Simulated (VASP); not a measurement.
# Co (P6_3/mmc) in VASP: single point with r2SCAN

Aim: the single point of Co with r2SCAN.

All numbers are computed with VASP 6.6.1; they aren't measurements. Logs are shortened: lines on timing, memory, paths and dates and some standing lists are left out, and cuts for length are marked.

## (1) The cell of the first run

The structure is hexagonal, space group P6_3/mmc (No. 194). The conventional cell has a = 2.473 Å, b = 2.473 Å, c = 8.080 Å, α = 90.00°, β = 90.00°, γ = 120.00°. Co (site symmetry -3m) has 12 Co at 2.47 Å within 3.3 Å. Co (site symmetry -6m2) has 12 Co at 2.47 Å within 3.3 Å.

## (2) Single point, r2SCAN, collinear spin, ferromagnetic start

The input, POSCAR:

```
Co
1.0
    2.4726885431      0.0000000000      0.0000000000
   -1.2363442716      2.1414110939      0.0000000000
    0.0000000000      0.0000000000      8.0800145183
Co
4
Direct
    0.0000000000      0.0000000000      0.0000000000
    0.3333333333      0.6666666667      0.2500000000
    0.0000000000      0.0000000000      0.5000000000
    0.6666666667      0.3333333333      0.7500000000
```

The input, INCAR.step1:

```
SYSTEM = Co
  PREC = Accurate
  ENCUT = 520
  ISMEAR = 0
  SIGMA = 0.1
  LREAL = .False.
  LASPH = .True.
  NELM = 150
  ISPIN = 2
  MAGMOM = 2.04 2.08 2.04 2.08
  LMAXMIX = 4
  NBANDS = 30
  GGA = PE
  ALGO = Normal
  EDIFF = 1E-4
  LWAVE = .True.
  LCHARG = .False.
```

The input, INCAR.step2:

```
SYSTEM = Co
  PREC = Accurate
  ENCUT = 520
  EDIFF = 1E-7
  ISMEAR = 0
  SIGMA = 0.1
  LREAL = .False.
  LASPH = .True.
  NELM = 150
  ALGO = Normal
  ISIF = 2
  LWAVE = .False.
  LCHARG = .False.
  ISPIN = 2
  MAGMOM = 2.04 2.08 2.04 2.08
  LORBIT = 11
  LMAXMIX = 4
  METAGGA = R2SCAN
  LMIXTAU = .True.
  NBANDS = 30
  ISTART = 1
```

The input, KPOINTS:

```
Automatic mesh
0
Gamma
  18 18 6
  0 0 0
```

Potentials or basis: VASP PAW PBE potentials, release 64 (Co).

Started as:

```sh
$ cat potpaw_PBE.64/Co/POTCAR > POTCAR
$ cp INCAR.step1 INCAR
$ mpirun -np 1 vasp_std > vasp.out
$ cp INCAR.step2 INCAR
$ mpirun -np 1 vasp_std > vasp.out
```

OUTCAR:

```text
SYSTEM = Co
   PREC = Accurate
   ENCUT = 520
   EDIFF = 1E-7
   ISMEAR = 0
   LREAL = .False.
   LASPH = .True.
   NELM = 150
   ISIF = 2
   ISPIN = 2
   LORBIT = 11
   METAGGA = R2SCAN
   ISTART = 1

 ion  position               nearest neighbor table
   1  0.000  0.000  0.000-   2 2.47   4 2.47   2 2.47   4 2.47   4 2.47   2 2.47
   2  0.333  0.667  0.250-   1 2.47   3 2.47   1 2.47   3 2.47   1 2.47   3 2.47
   3  0.000  0.000  0.500-   2 2.47   4 2.47   2 2.47   4 2.47   4 2.47   2 2.47
   4  0.667  0.333  0.750-   1 2.47   3 2.47   1 2.47   3 2.47   1 2.47   3 2.47

  LATTYP: Found a hexagonal cell.
 ALAT       =     2.4726885431
 C/A-ratio  =     3.2677041113

  Lattice vectors:

 A1 = (   2.4726885431,   0.0000000000,   0.0000000000)
 A2 = (  -1.2363442716,   2.1414110939,   0.0000000000)
 A3 = (   0.0000000000,   0.0000000000,   8.0800145183)

Analysis of symmetry for initial positions (statically):
=====================================================================
 Subroutine PRICEL returns:
 Original cell was already a primitive cell.

 Routine SETGRP: Setting up the symmetry group for a
 hexagonal supercell.

 Subroutine GETGRP returns: Found 24 space group operations
 (whereof 12 operations were pure point group operations)
 out of a pool of 24 trial point group operations.

The static configuration has the point symmetry D_3d.
 The point group associated with its full space group is D_6h.

Analysis of symmetry for dynamics (positions and initial velocities):
=====================================================================
 Subroutine PRICEL returns:
 Original cell was already a primitive cell.

 Routine SETGRP: Setting up the symmetry group for a
 hexagonal supercell.

 Subroutine GETGRP returns: Found 24 space group operations
 (whereof 12 operations were pure point group operations)
 out of a pool of 24 trial point group operations.

The dynamic configuration has the point symmetry D_3d.
 The point group associated with its full space group is D_6h.

Analysis of structural, dynamic, and magnetic symmetry:
=====================================================================
 Subroutine PRICEL returns:
 Original cell was already a primitive cell.

 Routine SETGRP: Setting up the symmetry group for a
 hexagonal supercell.

 Subroutine GETGRP returns: Found 24 space group operations
 (whereof 12 operations were pure point group operations)
 out of a pool of 24 trial point group operations.

The overall configuration has the point symmetry D_3d.
 The point group associated with its full space group is D_6h.

 Subroutine INISYM returns: Found 24 space group operations
 (whereof 12 operations are pure point group operations),
 and found     1 'primitive' translations

----------------------------------------------------------------------------------------

                                     Primitive cell

  volume of cell :      42.7840

  direct lattice vectors                    reciprocal lattice vectors
     2.472688543  0.000000000  0.000000000     0.404418099  0.233490898  0.000000000
    -1.236344272  2.141411094  0.000000000     0.000000000  0.466981797  0.000000000
     0.000000000  0.000000000  8.080014518     0.000000000  0.000000000  0.123762154

  length of vectors
     2.472688543  2.472688543  8.080014518     0.466981797  0.466981797  0.123762154

  position of ions in fractional coordinates (direct lattice)
     0.000000000  0.000000000  0.000000000
     0.333333333  0.666666667  0.250000000
     0.000000000  0.000000000  0.500000000
     0.666666667  0.333333333  0.750000000

  ion indices of the primitive-cell ions
   primitive index   ion index
                 1           1
                 2           2
                 3           3
                 4           4

----------------------------------------------------------------------------------------

 KPOINTS: Automatic mesh

Automatic generation of k-mesh.
 Grid dimensions read from file:
 generate k-points for:   18   18    6

 Generating k-lattice:

  Cartesian coordinates                     Fractional coordinates (reciprocal lattice)
     0.022467672  0.012971717  0.000000000     0.055555556  0.000000000  0.000000000
     0.000000000  0.025943433  0.000000000     0.000000000  0.055555556  0.000000000
     0.000000000  0.000000000  0.020627026     0.000000000  0.000000000  0.166666667

  Length of vectors
     0.025943433  0.025943433  0.020627026

  Shift w.r.t. Gamma in fractional coordinates (k-lattice)
     0.000000000  0.000000000  0.000000000

 Subroutine IBZKPT returns following result:
 ===========================================

 Found    148 irreducible k-points:

 Following reciprocal coordinates:
            Coordinates               Weight
  0.000000  0.000000  0.000000      1.000000
  0.055556  0.000000  0.000000      6.000000
  0.111111  0.000000  0.000000      6.000000
  0.166667  0.000000  0.000000      6.000000
  0.222222  0.000000  0.000000      6.000000
  0.277778  0.000000  0.000000      6.000000
[... 16 lines left out ...]
  0.333333  0.111111  0.000000     12.000000
  0.388889  0.111111  0.000000     12.000000
 [... further k-points ...]
   k-points           NKPTS =    148   k-points in BZ     NKDIM =    148   number of bands    NBANDS=     30
   number of dos      NEDOS =    301   number of ions     NIONS =      4
   total plane-waves  NPLWV =  19440
   dimension x,y,z NGX =    18 NGY =   18 NGZ =   60
   dimension x,y,z NGXF=    36 NGYF=   36 NGZF=  120
   ions per type =               4
   NGX,Y,Z   is equivalent  to a cutoff of  12.10, 12.10, 12.34 a.u.
   NGXF,Y,Z  is equivalent  to a cutoff of  24.20, 24.20, 24.69 a.u.
 SYSTEM =  Co
   PREC   = accura    normal or accurate (medium, high low for compatibility)
   ISTART =      1    job   : 0-new  1-cont  2-samecut
   ICHARG =      0    charge: 1-file 2-atom 10-const
   ISPIN  =      2    spin polarized calculation?
   LNONCOLLINEAR =      F non collinear calculations
   LSORBIT =      F    spin-orbit coupling
   LASPH  =      T    aspherical Exc in radial PAW
   ENCUT  =  520.0 eV  38.22 Ry    6.18 a.u.   4.60  4.60 15.02*2*pi/ulx,y,z
   NELM   =    150;   NELMIN=  2; NELMDL=  0     # of ELM steps
   EDIFF  = 0.1E-06   stopping-criterion for ELM
   LREAL  =      F    real-space projection
   EDIFFG = 0.1E-05   stopping-criterion for IOM
   NSW    =      0    number of steps for IOM
   IBRION =     -1    ionic relax: 0-MD 1-quasi-New 2-CG
   NFREE  =      0    steps in history (QN), initial steepest desc. (CG)
   ISIF   =      2    stress and relaxation
   ISYM   =      2    0-nonsym 1-usesym 2-fastsym
   POTIM  = 0.5000    time-step for ionic-motion
   TEBEG  =    0.0;   TEEND  =   0.0 temperature during run
   PSTRESS=    0.0 pullay stress
   NELECT =      36.0000    total number of electrons
   NUPDOWN=      -1.0000    fix difference up-down
   EMIN   =  10.00;   EMAX   =-10.00  energy-range for DOS
   EFERMI =   0.00;   METHOD = LEGACY
   ISMEAR =     0;   SIGMA  =   0.10  broadening in eV -4-tet -1-fermi 0-gaus
   EFERMI_NEDOS =   21; number of points for ismear=-14 and -15
   IALGO  =     38    algorithm
   IMIX   =      4    mixing-type and parameters
     AMIX     =   0.40;   BMIX     =  1.00
     AMIX_MAG =   1.60;   BMIX_MAG =  1.00
  volume/ion in A,a.u.               =      10.70        72.18
  Fermi-wavevector in a.u.,A,eV,Ry     =   1.545546  2.920658 32.500385  2.388711
  Thomas-Fermi vector in A             =   2.650909
   LORBIT       =     11    0 simple, 1 ext, 2 COOP (PROOUT), +10 PAW based schemes
   METAGGA = R2SCAN    functional components
   LHFCALC =     F    Hartree Fock is set to
   AEXX    =    0.0000 exact exchange contribution
   IVDW    =     0    specifies the selected vdW correction
   LEPSILON=     F    determine dielectric tensor
   LRPA    =     F    only Hartree local field effects (RPA)
 spin polarized calculation
 Gauss-broadening in eV      SIGMA  =   0.10
  energy-cutoff  :      520.00
  volume of cell :       42.78
 maximum number of plane-waves:      1174
   NGX =  9   NGY =  9   NGZ = 31

 number of electron      35.9999992 magnetization       7.1417365

 Free energy of the ion-electron system (eV)
  ---------------------------------------------------
  ext. energy  EPLUGINS =         0.00000000
  ---------------------------------------------------
  free energy    TOTEN  =       -52.88278425 eV

  energy without entropy =      -52.87088930  energy(sigma->0) =      -52.87683677

 E-fermi :  10.6434     XC(G=0): -14.7735

 val. band max:       10.6413060556   @ k =   0.5000   0.0000   0.0000
 cond. band min:      10.6454887588   @ k =   0.5000   0.0000   0.3333
 fundamental gap:      0.0041827032
 Fermi energy:        10.6433560929

 spin component 1

 k-point     1 :       0.0000    0.0000    0.0000
  band No.  band energies     occupation
      1       1.0699      1.00000
      2       3.3270      1.00000
      3       3.3722      1.00000
      4       4.7157      1.00000
      5       6.8714      1.00000
      6       6.9172      1.00000
[... 22 lines left out ...]
     29      33.8565      0.00000
     30      34.8105      0.00000

 k-point     2 :       0.0556    0.0000    0.0000
  band No.  band energies     occupation
      1       1.1842      1.00000
      2       3.4242      1.00000
      3       3.4691      1.00000
      4       4.7854      1.00000
      5       6.7799      1.00000
      6       6.8538      1.00000
[... 22 lines left out ...]
     29      33.3872      0.00000
     30      33.6558      0.00000

 k-point     3 :       0.1111    0.0000    0.0000
  band No.  band energies     occupation
      1       1.5215      1.00000
      2       3.7014      1.00000
      3       3.7454      1.00000
      4       4.9802      1.00000
      5       6.5991      1.00000
      6       6.7040      1.00000
[... 682 lines left out ...]
     29      24.0304      0.00000
     30      25.9304      0.00000

 k-point    24 :       0.3889    0.1111    0.0000
  band No.  band energies     occupation
      1       4.7455      1.00000
      2       4.8911      1.00000
      3       5.2156      1.00000
      4       5.6076      1.00000
      5       5.8864      1.00000
      6       5.9252      1.00000
[... 22 lines left out ...]
     29      23.4887      0.00000
     30      24.1366      0.00000

 [... further k-points ...]

 spin component 2

 k-point     1 :       0.0000    0.0000    0.0000
  band No.  band energies     occupation
      1       0.5357      1.00000
      2       2.9709      1.00000
      3       2.9951      1.00000
      4       5.8310      1.00000
      5       8.6657      1.00000
      6       8.8114      1.00000
[... 22 lines left out ...]
     29      33.5960      0.00000
     30      34.6476      0.00000

 k-point     2 :       0.0556    0.0000    0.0000
  band No.  band energies     occupation
      1       0.6526      1.00000
      2       3.0743      1.00000
      3       3.0982      1.00000
      4       5.9154      1.00000
      5       8.6034      1.00000
      6       8.7918      1.00000
[... 22 lines left out ...]
     29      33.2424      0.00000
     30      33.7743      0.00000

 k-point     3 :       0.1111    0.0000    0.0000
  band No.  band energies     occupation
      1       0.9990      1.00000
      2       3.3767      1.00000
      3       3.3998      1.00000
      4       6.1559      1.00000
      5       8.4479      1.00000
      6       8.7294      1.00000
[... 682 lines left out ...]
     29      24.5643      0.00000
     30      26.4871      0.00000

 k-point    24 :       0.3889    0.1111    0.0000
  band No.  band energies     occupation
      1       5.9637      1.00000
      2       6.3956      1.00000
      3       6.5653      1.00000
      4       7.0121      1.00000
      5       7.4742      1.00000
      6       7.5640      1.00000
[... 22 lines left out ...]
     29      23.9943      0.00000
     30      24.8180      0.00000

 [... further k-points ...]

------------------------ aborting loop because EDIFF is reached ----------------------------------------

  FORCE on cell =-STRESS in cart. coord.  units (eV):
  Direction    XX          YY          ZZ          XY          YZ          ZX
  --------------------------------------------------------------------------------------
  -------------------------------------------------------------------------------------
  Total        0.0102841      0.0102841     -0.0205723     -0.0000000      0.0000000      0.0000000
  in kB        0.3851184      0.3851184     -0.7703917     -0.0000000      0.0000000      0.0000000
  external PRESSURE =      -0.0000517 kB  Pullay stress =       0.0000000 kB

 VOLUME and BASIS-vectors are now :
 -----------------------------------------------------------------------------
  energy-cutoff  :      520.00
  volume of cell :       42.78
      direct lattice vectors                 reciprocal lattice vectors
     2.472688543  0.000000000  0.000000000     0.404418099  0.233490898  0.000000000
    -1.236344272  2.141411094  0.000000000     0.000000000  0.466981797  0.000000000
     0.000000000  0.000000000  8.080014518     0.000000000  0.000000000  0.123762154

 POSITION                                       TOTAL-FORCE (eV/Angst)
 -----------------------------------------------------------------------------------
      0.00000      0.00000      0.00000         0.000000      0.000000     -0.000000
     -0.00000      1.42761      2.02000         0.000000     -0.000000      0.000000
      0.00000      0.00000      4.04001         0.000000      0.000000     -0.000000
      1.23634      0.71380      6.06001        -0.000000      0.000000     -0.000000
 -----------------------------------------------------------------------------------
    total drift:                                0.000000     -0.000000      0.000000

  FREE ENERGIE OF THE ION-ELECTRON SYSTEM (eV)
  ---------------------------------------------------
  free  energy   TOTEN  =       -52.8827842484 eV

  energy  without entropy=      -52.8708892960  energy(sigma->0) =      -52.87683677

 total charge

# of ion       s       p       d       tot
------------------------------------------
    1        0.519   0.575   7.234   8.327
    2        0.517   0.578   7.223   8.317
    3        0.519   0.575   7.234   8.327
    4        0.517   0.578   7.223   8.317
--------------------------------------------------
tot          2.071   2.305  28.913  33.289

 magnetization (x)

# of ion       s       p       d       tot
------------------------------------------
    1       -0.008  -0.074   1.912   1.829
    2       -0.007  -0.076   1.941   1.858
    3       -0.008  -0.074   1.912   1.829
    4       -0.007  -0.076   1.941   1.858
--------------------------------------------------
tot         -0.030  -0.301   7.705   7.374
```

Run time: 28 min. Hardware: 1 thread of Oxide Virtual Turin-like, shared host; peak memory 0.33 GiB.

Results:

| Item | Value |
| --- | --- |
| Free energy | -52.8828 eV |
| Pressure | 0.0 GPa |
| Net moment | 7.14 μB per cell |
| Site moments | Co +1.83, +1.86 (each value once) μB |
| Valence electrons inside the program's atomic spheres | Co 8.33, 8.32 (each value once) |

Caveat: the PAW data sets were made with another functional, which shifts forces and pressure a little.
